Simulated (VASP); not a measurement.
Co: relaxation of cell and atoms with RPBE

The system is Co.

```
CELL_PARAMETERS angstrom
-1.40414 1.40414 1.40414
1.40414 -1.40414 1.40414
1.40414 1.40414 -1.40414
ATOMIC_POSITIONS crystal
Co 0.00000 0.00000 0.00000
```

* Program: VASP 6.6.1
* Task: relaxation of cell and atoms
* Functional: RPBE
* Potentials or basis: VASP PAW PBE potentials, release 64 (Co)
* Cutoff: 600 eV
* k mesh: 16 × 16 × 16
* Occupations: fermi-dirac, width 0.1 eV
* Spin: no spin polarisation
* Dipole correction: no
* Further INCAR settings: ALGO = Normal; EDIFF = 1e-06; IBRION = 2; EDIFFG = -0.01; NSW = 80; ISIF = 3

```
Relaxed volume                         : 10.81 Å³/atom
Relaxed cell                           : a = 2.413 Å, b = 2.413 Å, c = 2.413 Å, α = 109.47°, β = 109.47°, γ = 109.47°
Space group after relaxing (to 0.05 Å) : Im-3m (No. 229)
Energy gained by relaxing              : 4.0 meV/atom
Ionic steps                            : 3
Pressure after relaxing                : 0.0 GPa
```

The path:
```csv
step,energy change (eV),largest force (eV/Å),pressure (GPa),volume (Å³)
1,0.0000,0.0000,-4.80,11.07
2,0.0004,0.0000,5.59,10.55
3,-0.0040,0.0000,0.01,10.81
```

Final structure:
```
CELL_PARAMETERS angstrom
-1.39302 1.39302 1.39302
1.39302 -1.39302 1.39302
1.39302 1.39302 -1.39302
ATOMIC_POSITIONS crystal
Co 0.00000 0.00000 0.00000
```

Levels at points of the mesh, in eV from the Fermi level:
```csv
k point,band 2,band 3,band 4,band 5,band 6,band 7,band 8
"(0.00, 0.00, 0.00)",-1.76,-1.76,-1.76,-0.27,-0.27,25.81,25.81
"(0.50, 0.00, 0.00)",-2.84,-0.31,-0.08,0.43,0.86,7.54,18.96
"(0.50, 0.50, 0.50)",-4.14,0.60,0.60,0.60,10.16,10.16,10.16
```

It took 45 s on 1 thread of Intel(R) Xeon(R) Platinum 8259CL CPU @ 2.50GHz (Skylake/Cascade Lake), with other jobs on the host, peak memory 0.14 GiB.

Caveat: the PAW data sets were made with another functional, which shifts forces and pressure a little; the run has no spin polarisation. Spin polarisation is off, so any magnetic state and its effect on volume and gap are missing.
